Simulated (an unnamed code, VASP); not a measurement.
One calculation of Be, two programs

```xyz
2
Lattice="2.2354 0.0000 0.0000 -1.1177 1.9359 0.0000 0.0000 0.0000 3.4899" Properties=species:S:1:pos:R:3 pbc="T T T"
Be    0.0000    1.2906    0.8725
Be    1.1177    0.6453    2.6174
```

Alike in both runs: task relaxation of cell and atoms; functional LDA; k mesh 21 × 21 × 12; occupations gaussian, width 0.1 eV; no spin polarisation.

|  | VASP | unnamed code |
| --- | --- | --- |
| version | VASP 6.6.1 | unnamed code |
| potentials or method | VASP PAW LDA potentials, release 64 (Be) | scalar-relativistic, plane waves, PAW |
| plane-wave cutoff (eV) | 600 | 420 |
| valence electrons in the cell | 4 | 4 |

|  | VASP | unnamed code | unnamed code less VASP |
| --- | --- | --- | --- |
| gap on the k mesh at the Fermi level, each at its own relaxed structure (eV) | none | none | - |
| relaxed volume (Å³/atom) | 7.57 | 7.54 | -0.030 |
| relaxed length of the cell vector where the two differ most in proportion (Å) | 2.229 | 2.226 | -0.0030 |

The unnamed code warns that its potentials were made for another functional, while VASP's fit it. LDA's correlation is that of Perdew and Zunger in VASP and of Perdew and Wang (1992) in the unnamed code. A gap of «none» marks a metal or a gap that the smearing closes.

Run times:

|  | VASP | unnamed code |
| --- | --- | --- |
| wall time | not given | 16 s |
| run on | 1 core | 2 threads |
| processor | Intel Xeon 8259CL | AMD EPYC (Zen 3) |
| launch command | `mpirun -np 1 vasp_std > vasp.out` | `dft run input.yaml --threads 2 --pin off --max-ram 5120MiB --backend cpu --events-out ev --progress --plain --runs-dir out` |

Each run was timed once on a host shared with other jobs, which can slow it. The unnamed code's time covers its whole relaxation, of 5 steps. The unnamed code was a development build.
